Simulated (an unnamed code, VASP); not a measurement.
# Two plane-wave programs on ZnSe

```
Zn Se
1.0
     0.00000    2.83380    2.83380
     2.83380    0.00000    2.83380
     2.83380    2.83380    0.00000
Zn Se
1 1
Cartesian
  0.0289 -0.0356 0.0511
  1.4539 1.3787 1.4598
```

Alike in both runs: task single point; functional PBE; k mesh 4 × 4 × 4; no spin polarisation.

```csv
,VASP,unnamed code
version,VASP 6.6.1,unnamed code
potentials or method,"VASP PAW PBE potentials, release 64 (Zn, Se), cutoff 500 eV","plane waves, PAW"
occupations,"gaussian, width 0.01 eV",fixed
valence electrons in the cell,18,28
```

|  | VASP | unnamed code | unnamed code less VASP |
| --- | --- | --- | --- |
| rms of the force components (eV/Å) | 0.038 | 0.038 | -0.0006 |

Atom by atom the forces differ by 0.001 eV/Å (rms over components). VASP's potentials hold 18 valence electrons a cell and the unnamed code's 28, so a difference there can come from the potentials and not from the codes. The unnamed code's warnings: structure snapped to symmetry.

The k mesh is coarse, so the values compare programs but aren't converged.
